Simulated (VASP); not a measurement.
# CrGe4Mo in VASP: further runs, part 2 of 2

VASP 6.6.1.

**3. Single point, PBE (12.97 Å³/atom)**

This run uses another cell than the first one, of 12.97 Å³/atom.

The input, INCAR:

```
SYSTEM = CrGe4Mo
ALGO = Normal
EDIFF = 1E-6
ENCUT = 520
GGA = PE
ISIF = 2
ISMEAR = 0
LASPH = .TRUE.
LCHARG = .TRUE.
LELF = .TRUE.
LREAL = .FALSE.
LVHAR = .TRUE.
LWAVE = .FALSE.
NBANDS = 50
NELM = 80
PREC = Accurate
SIGMA = 0.1
```

The input, KPOINTS:

```
k-points
0
G
  12 12 6
  0 0 0
```

The input, POSCAR:

```
CrGe4Mo
1.0
    3.1505828786      0.0000000000      0.0000000000
    0.0000000000      3.1505828786      0.0000000000
    0.0000000000      0.0000000000      7.8411539207
Cr Ge Mo
1 4 1
Direct
    0.0000000000      0.0000000000      0.0000000000
    0.0000000000      0.0000000000      0.6693364796
    0.5000000000      0.5000000000      0.1567958138
    0.0000000000      0.0000000000      0.3306635204
    0.5000000000      0.5000000000      0.8432041862
    0.5000000000      0.5000000000      0.5000000000
```

Potentials or basis: VASP PAW PBE potentials, release 64 (Cr_pv, Ge_d, Mo_sv).

Launch:

```
$ cat potpaw_PBE.64/Cr_pv/POTCAR potpaw_PBE.64/Ge_d/POTCAR potpaw_PBE.64/Mo_sv/POTCAR > POTCAR
$ mpirun -np 1 vasp_std > vasp.out
```

Run time: 5.9 min. Hardware: 1 thread of Intel Xeon Platinum 8259CL at 2.50GHz (Skylake/Cascade Lake), shared host; peak memory 0.45 GiB.

The run converged. Its results:

* Free energy: -37.9126 eV
* Pressure: 26.4 GPa
* Largest force: 0.016 eV/Å
* Band gap on the k mesh: zero (bands 41 and 42 overlap by 0.94 eV)

Forces in eV/Å, atoms in the order of the input:
```
Cr   0.000  0.000  0.000
Ge   0.000  0.000  0.016
Ge   0.000  0.000 -0.006
Ge   0.000  0.000 -0.016
Ge   0.000  0.000  0.006
Mo   0.000  0.000  0.000
```

Levels at points of the mesh, in eV from the Fermi level:
```
           k point  band 37  band 38  band 39  band 40  band 41  band 42  band 43  band 44  band 45  band 46
(0.00, 0.00, 0.00)    -1.49    -0.49    -0.49    -0.43    -0.43     0.02     0.71     3.01     3.34     4.23
(0.50, 0.00, 0.00)    -2.31    -2.01    -1.85    -0.33    -0.25     0.89     2.15     2.44     2.97     3.55
(0.50, 0.50, 0.00)    -4.15    -2.60    -2.60    -1.39    -1.39     0.91     1.39     2.05     2.46     2.63
(0.00, 0.00, 0.50)    -1.72    -1.59    -1.59     0.02     0.71     1.29     1.67     1.67     1.71     1.71
(0.50, 0.00, 0.50)    -2.18    -1.93    -1.91    -0.23    -0.11     0.95     2.04     2.87     3.06     3.93
(0.50, 0.50, 0.50)    -2.62    -2.62    -2.57    -1.54    -1.54    -0.16     0.40     0.91     2.46     2.86
```

Caveat: the cell stands under pressure; the run has no spin polarisation.

**4. Single point, PBE (13.41 Å³/atom)**

This run uses another cell than the first one, of 13.41 Å³/atom.

The input, INCAR:

```
SYSTEM = CrGe4Mo
ALGO     = Normal         ! electronic algorithm
EDIFF    = 1E-6           ! SCF threshold, eV
ENCUT    = 520            ! plane-wave cutoff, eV
GGA      = PE             ! functional
ISIF     = 2              ! what is computed and relaxed
ISMEAR   = 0              ! smearing method
LASPH    = .TRUE.         ! aspherical terms in the spheres
LCHARG   = .TRUE.         ! write CHGCAR
LELF     = .TRUE.         ! ELF
LREAL    = .FALSE.        ! projectors in reciprocal space
LVHAR    = .TRUE.       
LWAVE    = .FALSE.        ! write WAVECAR
NBANDS   = 50             ! bands
NELM     = 60             ! most SCF steps
PREC     = Accurate       ! precision mode
SIGMA    = 0.1            ! smearing width, eV
```

KPOINTS is that of step 3.

The input, POSCAR:

```
CrGe4Mo
1.0
    3.1870823410      0.0000000000      0.0000000000
    0.0000000000      3.1870823410      0.0000000000
    0.0000000000      0.0000000000      7.9238080858
Cr Ge Mo
1 4 1
Direct
    0.0000000000      0.0000000000      0.0000000000
    0.0000000000      0.0000000000      0.6686031286
    0.5000000000      0.5000000000      0.1567098898
    0.0000000000      0.0000000000      0.3313968714
    0.5000000000      0.5000000000      0.8432901102
    0.5000000000      0.5000000000      0.5000000000
```

Launch:

```
$ cat potpaw_PBE.64/Cr_pv/POTCAR potpaw_PBE.64/Ge_d/POTCAR potpaw_PBE.64/Mo_sv/POTCAR > POTCAR
$ mpirun -np 1 vasp_std > vasp.out
```

Run time: 6.3 min. Hardware: 1 thread of Intel Xeon Platinum 8259CL at 2.50GHz (Skylake/Cascade Lake), shared host; peak memory 0.46 GiB.

The run converged. Its results:

```yaml
Free_energy: -38.2810 eV
Pressure: 18.2 GPa
Largest_force: 0.014 eV/Å
Band_gap_on_the_k_mesh: zero (bands 41 and 42 overlap by 0.89 eV)
```

Forces in eV/Å, atoms in the order of the input:
```
Cr   0.000  0.000  0.000
Ge   0.000  0.000  0.014
Ge   0.000  0.000 -0.007
Ge   0.000  0.000 -0.014
Ge   0.000  0.000  0.007
Mo   0.000  0.000  0.000
```

Levels at points of the mesh, in eV from the Fermi level:
```csv
k point,band 38,band 39,band 40,band 41,band 42,band 43,band 44,band 45
"(0.00, 0.00, 0.00)",-0.46,-0.46,-0.40,-0.40,0.03,0.67,2.88,3.16
"(0.50, 0.00, 0.00)",-1.93,-1.77,-0.30,-0.23,0.86,2.06,2.27,2.86
"(0.50, 0.50, 0.00)",-2.48,-2.48,-1.38,-1.38,0.87,1.32,1.92,2.33
"(0.00, 0.00, 0.50)",-1.51,-1.51,0.03,0.67,1.16,1.60,1.60,1.66
"(0.50, 0.00, 0.50)",-1.82,-1.82,-0.20,-0.10,0.91,1.92,2.69,2.87
"(0.50, 0.50, 0.50)",-2.52,-2.51,-1.50,-1.50,-0.17,0.33,0.87,2.33
```

Caveat: the cell stands under pressure; the run has no spin polarisation.

**5. Single point, PBE**

This run uses another cell than the first one: it holds 12 atoms, not 6.

The input, INCAR:

```
SYSTEM = CrGe4Mo
ALGO = Fast
EDIFF = 1E-7
ENCUT = 520
GGA = PE
ISIF = 2
ISMEAR = 0
LASPH = .TRUE.
LCHARG = .TRUE.
LELF = .TRUE.
LREAL = .FALSE.
LVHAR = .TRUE.
LWAVE = .FALSE.
NBANDS = 94
NELM = 80
PREC = Accurate
SIGMA = 0.2
```

The input, KPOINTS:

```
k-points
0
G
  6 4 4
  0 0 0
```

The input, POSCAR:

```
CrGe4Mo
1.0
    0.0001673196     -3.2900262660     -0.0001500840
   -6.5805775889      0.0003221605     -0.0006225566
   -0.0007526451     -0.0003444897     -8.1719498139
Cr Ge Mo
2 8 2
Direct
   -0.0000635717     -0.0000281509      0.0000082426
    0.0000040995      0.4999925747      0.0000070273
    0.0000775722      0.0000310818      0.3338811589
    0.0000968734      0.5000359374      0.3338843973
    0.4999195057      0.7499668518      0.8436108971
    0.4998625838      0.2499346969      0.8436397442
   -0.0000285249     -0.0000012243      0.6661138959
   -0.0000472368      0.4999527338      0.6661348795
    0.5001005147      0.7500563650      0.1563453897
    0.5000765396      0.2500561747      0.1563599156
    0.4999939352      0.7499751102      0.5000122846
    0.5000077091      0.2500278488      0.5000021672
```

Launch:

```
$ cat potpaw_PBE.64/Cr_pv/POTCAR potpaw_PBE.64/Ge_d/POTCAR potpaw_PBE.64/Mo_sv/POTCAR > POTCAR
$ mpirun -np 1 vasp_std > vasp.out
```

Run time: 52 min. Hardware: 1 thread of Oxide Virtual Turin-like, shared host; peak memory 0.68 GiB.

The run converged. Its results:

| Item | Value |
| --- | --- |
| Free energy | -77.4285 eV |
| Pressure | 0.2 GPa |
| Largest force | 0.015 eV/Å |
| Band gap on the k mesh | zero (bands 82 and 83 overlap by 0.63 eV) |

Forces in eV/Å, atoms in the order of the input:
```
Cr  -0.002 -0.001  0.001
Cr   0.000  0.000  0.001
Ge   0.001  0.001  0.014
Ge   0.000  0.001  0.015
Ge   0.000 -0.001 -0.008
Ge  -0.001 -0.002 -0.007
Ge   0.001  0.000 -0.014
Ge  -0.002  0.000 -0.014
Ge   0.001  0.001  0.006
Ge   0.000  0.000  0.006
Mo  -0.003  0.000  0.001
Mo   0.003  0.000  0.000
```

Stress tensor (GPa, compression positive):
```
 0.19  0.01 -0.02
 0.01  0.17 -0.01
-0.02 -0.01  0.27
```

Levels at points of the mesh, in eV from the Fermi level:
```tsv
k point	band 79	band 80	band 81	band 82	band 83	band 84	band 85	band 86
(0.00, 0.00, 0.00)	-0.31	-0.31	-0.23	-0.19	0.02	0.55	0.75	1.82
(0.50, 0.00, 0.00)	-1.34	-1.34	-0.23	-0.20	0.75	0.76	1.11	1.58
(0.00, 0.50, 0.00)	-0.91	-0.91	-0.19	-0.19	0.20	0.20	1.03	1.03
(0.50, 0.50, 0.00)	-2.04	-2.04	-1.38	-1.38	0.80	0.80	1.08	1.08
(0.00, 0.00, 0.50)	-0.15	-0.08	0.02	0.54	0.80	0.81	1.18	1.44
(0.50, 0.00, 0.50)	-1.39	-1.39	-0.21	-0.15	-0.09	0.12	0.76	0.80
(0.00, 0.50, 0.50)	-0.56	-0.56	-0.45	-0.45	0.54	0.54	0.70	0.70
(0.50, 0.50, 0.50)	-1.38	-1.38	-1.09	-1.09	0.07	0.07	0.30	0.30
```

Caveat: the run has no spin polarisation.

**6. Summary**

| cell | k mesh | smearing | gap on the mesh (eV) | pressure (GPa) | largest force (eV/Å) |
| --- | --- | --- | --- | --- | --- |
| a = 3.290, b = 3.290, c = 8.170 Å, 6 atoms, atomic positions A | 6 × 6 × 2 | gaussian 0.1 eV | none | 0.3 | 0.03 |
| a = 3.151, b = 3.151, c = 7.841 Å, 6 atoms, atomic positions B | 12 × 12 × 6 | gaussian 0.1 eV | none | 26.4 | 0.02 |
| a = 3.187, b = 3.187, c = 7.924 Å, 6 atoms, atomic positions C | 12 × 12 × 6 | gaussian 0.1 eV | none | 18.2 | 0.01 |
| a = 3.290, b = 6.581, c = 8.172 Å, 12 atoms, atomic positions D | 6 × 4 × 4 | gaussian 0.2 eV | none | 0.2 | 0.02 |

Alike in all rows: task single point; level PBE; potentials or basis VASP PAW PBE potentials, release 64 (Cr_pv, Ge_d, Mo_sv); no spin polarisation; cutoff (eV) 520.

Caveats: some runs use coarse meshes; the run has no spin polarisation; the cell stands under pressure (at least some runs).

Total energies depend on the potentials used, so only differences within one code and one set of settings carry meaning.
